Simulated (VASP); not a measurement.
# Zr in VASP: single point with PBEsol+D4

Aim: the single point of Zr with PBEsol+D4.

Everything below comes from runs of VASP 6.6.1. Logs are shortened: lines on timing, memory, paths and dates and some standing lists are left out, and cuts for length are marked.

### Step 1. The cell of the first run

The cell holds a slab with vacuum, 3 atoms: a = 3.125 Å, b = 3.125 Å, c = 25.111 Å, α = 90.00°, β = 90.00°, γ = 120.00°.

### Step 2. Single point, PBEsol+D4

Input file INCAR:

```
SYSTEM = Zr
PREC = Accurate ; ENCUT = 400
EDIFF = 1E-6 ; ISMEAR = 1
SIGMA = 0.1 ; LREAL = .False.
LASPH = .True. ; NELM = 120
ALGO = Normal ; ISIF = 2
LWAVE = .False. ; LCHARG = .False.
LDIPOL = .True. ; IDIPOL = 3
DIPOL = 0.5 0.5 0.379 ; GGA = PS
IVDW = 13 ; NBANDS = 25
GGA_COMPAT = .False. ; NELMDL = -8
```

Input file KPOINTS:

```
Automatic mesh
0
Gamma
  12 12 1
  0 0 0
```

Input file POSCAR:

```
Zr
1.0
    3.1251708047      0.0000000000      0.0000000000
   -1.5625854024      2.7064773081      0.0000000000
    0.0000000000      0.0000000000     25.1112758847
Zr
3
Direct
    0.3333333333      0.6666666667      0.2787592328
    0.6666666667      0.3333333333      0.3767716982
    0.3333333333      0.6666666667      0.4809621870
```

Potentials or basis: VASP PAW PBE potentials, release 64 (Zr_sv).

Run with:

```
$ cat potpaw_PBE.64/Zr_sv/POTCAR > POTCAR
$ mpirun -np 1 vasp_std > vasp.out
```

OUTCAR:

```text
SYSTEM = Zr
   PREC = Accurate
   ENCUT = 400
   EDIFF = 1E-6
   ISMEAR = 1
   LREAL = .False.
   LASPH = .True.
   NELM = 120
   ISIF = 2
   GGA = PS
   IVDW = 13
   NELMDL = -8

 ion  position               nearest neighbor table
   1  0.333  0.667  0.279-   2 3.05   2 3.05   2 3.05
   2  0.667  0.333  0.377-   1 3.05   1 3.05   1 3.05   3 3.18   3 3.18   3 3.18
   3  0.333  0.667  0.481-   2 3.18   2 3.18   2 3.18

  LATTYP: Found a hexagonal cell.
 ALAT       =     3.1251708047
 C/A-ratio  =     8.0351691008

  Lattice vectors:

 A1 = (   3.1251708047,   0.0000000000,   0.0000000000)
 A2 = (  -1.5625854024,   2.7064773081,   0.0000000000)
 A3 = (   0.0000000000,   0.0000000000,  25.1112758847)

Analysis of symmetry for initial positions (statically):
=====================================================================
 Subroutine PRICEL returns:
 Original cell was already a primitive cell.

 Routine SETGRP: Setting up the symmetry group for a
 hexagonal supercell.

 Subroutine GETGRP returns: Found  6 space group operations
 (whereof  6 operations were pure point group operations)
 out of a pool of 24 trial point group operations.

The static configuration has the point symmetry C_3v.

Analysis of symmetry for dynamics (positions and initial velocities):
=====================================================================
 Subroutine PRICEL returns:
 Original cell was already a primitive cell.

 Routine SETGRP: Setting up the symmetry group for a
 hexagonal supercell.

 Subroutine GETGRP returns: Found  6 space group operations
 (whereof  6 operations were pure point group operations)
 out of a pool of 24 trial point group operations.

The dynamic configuration has the point symmetry C_3v.

 Subroutine INISYM returns: Found  6 space group operations
 (whereof  6 operations are pure point group operations),
 and found     1 'primitive' translations

----------------------------------------------------------------------------------------

                                     Primitive cell

  volume of cell :     212.3963

  direct lattice vectors                    reciprocal lattice vectors
     3.125170805  0.000000000  0.000000000     0.319982511  0.184741989  0.000000000
[... 75 lines left out ...]
   ICHARG =      2    charge: 1-file 2-atom 10-const
   ISPIN  =      1    spin polarized calculation?
   LNONCOLLINEAR =      F non collinear calculations
   LSORBIT =      F    spin-orbit coupling
   LASPH  =      T    aspherical Exc in radial PAW
   ENCUT  =  400.0 eV  29.40 Ry    5.42 a.u.   5.10  5.10 40.95*2*pi/ulx,y,z
   NELM   =    120;   NELMIN=  2; NELMDL= -8     # of ELM steps
   EDIFF  = 0.1E-05   stopping-criterion for ELM
   LREAL  =      F    real-space projection
[... 7 lines left out ...]
   TEBEG  =    0.0;   TEEND  =   0.0 temperature during run
   PSTRESS=    0.0 pullay stress
   NELECT =      36.0000    total number of electrons
   NUPDOWN=      -1.0000    fix difference up-down
   EMIN   =  10.00;   EMAX   =-10.00  energy-range for DOS
   EFERMI =   0.00;   METHOD = LEGACY
   ISMEAR =     1;   SIGMA  =   0.10  broadening in eV -4-tet -1-fermi 0-gaus
   EFERMI_NEDOS =   21; number of points for ismear=-14 and -15
   IALGO  =     38    algorithm
   IMIX   =      4    mixing-type and parameters
     AMIX     =   0.40;   BMIX     =  1.00
     AMIX_MAG =   1.60;   BMIX_MAG =  1.00
  volume/ion in A,a.u.               =      70.80       477.77
  Fermi-wavevector in a.u.,A,eV,Ry     =   0.905997  1.712086 11.168074  0.820830
  Thomas-Fermi vector in A             =   2.029632
   LORBIT       =      0    0 simple, 1 ext, 2 COOP (PROOUT), +10 PAW based schemes
   GGA     = PS    functional components
   LHFCALC =     F    Hartree Fock is set to
   AEXX    =    0.0000 exact exchange contribution
   IVDW    =    13    specifies the selected vdW correction
   LEPSILON=     F    determine dielectric tensor
   LRPA    =     F    only Hartree local field effects (RPA)
 non-spin polarized calculation
 Methfessel and Paxton  Order N= 1 SIGMA  =   0.10
  energy-cutoff  :      400.00
  volume of cell :      212.40
 maximum number of plane-waves:      3883
   NGX = 11   NGY = 11   NGZ = 81

 dipolmoment           0.000000      0.000000      0.007988 electrons x Angstroem

 number of electron      36.0000000 magnetization

 dipolmoment           0.000000      0.000000     -0.007928 electrons x Angstroem

 Free energy of the ion-electron system (eV)
  ---------------------------------------------------
  ext. energy  EPLUGINS =         0.00000000
  ---------------------------------------------------
  free energy    TOTEN  =       -25.35019869 eV

  energy without entropy =      -25.34788120  energy(sigma->0) =      -25.34942619

 E-fermi :   0.0235     XC(G=0):  -4.3622

 val. band max:        0.0185606567   @ k =   0.2500   0.0000   0.0000
 cond. band min:       0.0531800790   @ k =   0.0833  -0.0000   0.0000
 fundamental gap:      0.0346194223
 Fermi energy:         0.0235021242

 k-point     1 :       0.0000    0.0000    0.0000
  band No.  band energies     occupation
      1     -48.5759      2.00000
      2     -48.5478      2.00000
      3     -48.1368      2.00000
      4     -26.9655      2.00000
      5     -26.6870      2.00000
      6     -26.1263      2.00000
[... 521 lines left out ...]
     24       3.6438      0.00000
     25       3.6859      0.00000

------------------------ aborting loop because EDIFF is reached ----------------------------------------

 vacuum level on the upper side and lower side of the slab       (xc-potential included)        -0.257        -0.077

  DFT-D4 for vdW energy calculation

  Edisp (eV):   -0.24302

  FORCE on cell =-STRESS in cart. coord.  units (eV):
  Direction    XX          YY          ZZ          XY          YZ          ZX
  --------------------------------------------------------------------------------------
  -------------------------------------------------------------------------------------
  Total      -1.27722    -1.27722    -0.56229     0.00000     0.00000    -0.00000
  in kB      -9.63453    -9.63453    -4.24154     0.00000     0.00000    -0.00000
  external pressure =       -7.84 kB  Pullay stress =        0.00 kB

 VOLUME and BASIS-vectors are now :
 -----------------------------------------------------------------------------
  energy-cutoff  :      400.00
  volume of cell :      212.40
      direct lattice vectors                 reciprocal lattice vectors
     3.125170805  0.000000000  0.000000000     0.319982511  0.184741989  0.000000000
    -1.562585402  2.706477308  0.000000000     0.000000000  0.369483977  0.000000000
     0.000000000  0.000000000 25.111275885     0.000000000  0.000000000  0.039822748

 POSITION                                       TOTAL-FORCE (eV/Angst)
 -----------------------------------------------------------------------------------
     -0.00000      1.80432      7.00000         0.000000     -0.000000     -0.122290
      1.56259      0.90216      9.46122        -0.000000      0.000000      0.404774
     -0.00000      1.80432     12.07757         0.000000      0.000000     -0.282484
 -----------------------------------------------------------------------------------
    total drift:                                0.000000     -0.000000      0.000110

  FREE ENERGIE OF THE ION-ELECTRON SYSTEM (eV)
  ---------------------------------------------------
  free  energy   TOTEN  =       -25.5932171959 eV

  energy  without entropy=      -25.5908997123  energy(sigma->0) =      -25.59244470

 vacuum level on the upper side and lower side of the slab         4.069         4.242
```

OSZICAR:

```text
N       E                     dE             d eps       ncg     rms          rms(c)
DAV:   1     0.272686341202E+03    0.27269E+03   -0.17326E+04  1246   0.102E+03
DAV:   2     0.131677957070E-01   -0.27267E+03   -0.26594E+03  1209   0.326E+02
DAV:   3    -0.266072746816E+02   -0.26620E+02   -0.26294E+02  1732   0.636E+01
DAV:   4    -0.280820005071E+02   -0.14747E+01   -0.14642E+01  1364   0.181E+01
[... 20 lines left out ...]
DAV:  25    -0.253501848696E+02   -0.75431E-04   -0.79385E-06   829   0.101E-02    0.188E-03
DAV:  26    -0.253501926081E+02   -0.77385E-05   -0.10580E-06   911   0.401E-03    0.112E-03
DAV:  27    -0.253501963150E+02   -0.37069E-05   -0.38782E-07   765   0.263E-03    0.508E-04
DAV:  28    -0.253501979410E+02   -0.16260E-05   -0.12934E-07   630   0.125E-03    0.229E-04
DAV:  29    -0.253501986861E+02   -0.74501E-06   -0.24756E-08   504   0.611E-04
   1 F= -.25593217E+02 E0= -.25592445E+02  d E =-.231748E-02
```

stdout:

```text
POSCAR found type information on POSCAR Zr
 POSCAR found :  1 types and       3 ions
 scaLAPACK will be used
 -----------------------------------------------------------------------------
|                                                                             |
|                                                                             |
|     You enforced a specific xc type in the INCAR file but a different       |
|     I HOPE YOU KNOW WHAT YOU ARE DOING!                                     |
|                                                                             |
 -----------------------------------------------------------------------------

 LDA part: xc-table for (Slater+PW92), standard interpolation
 POSCAR, INCAR and KPOINTS ok, starting setup
 FFT: planning ... GRIDC
 FFT: planning ... GRID_SOFT
 FFT: planning ... GRID
 WAVECAR not read
 entering main loop
```

It took 2.5 min on 1 thread of Intel Xeon 8481C, shared host; peak memory 0.26 GiB.

What came out:

| Quantity | Value |
| --- | --- |
| Free energy | -25.5932 eV |
| Largest force | 0.405 eV/Å |
| Band gap on the k mesh | zero (bands 18 and 19 overlap by 0.89 eV) |
| Dispersion energy per atom | -0.081 eV |

Forces in eV/Å, atoms in the order of the input:
```
Zr   0.000  0.000 -0.122
Zr   0.000  0.000  0.405
Zr   0.000  0.000 -0.282
```

Levels at points of the mesh, in eV from the Fermi level:
```csv
k point,band 16,band 17,band 18,band 19,band 20,band 21
"(0.00, 0.00, 0.00)",-0.09,0.09,0.70,1.05,1.05,1.15
"(0.50, 0.00, 0.00)",-1.54,-0.97,-0.04,1.33,1.40,1.65
```

Caveat: the PAW data sets were made with another functional, which shifts forces and pressure a little.

The gap in the log of VASP goes by the Fermi energy; the results here count the filled bands.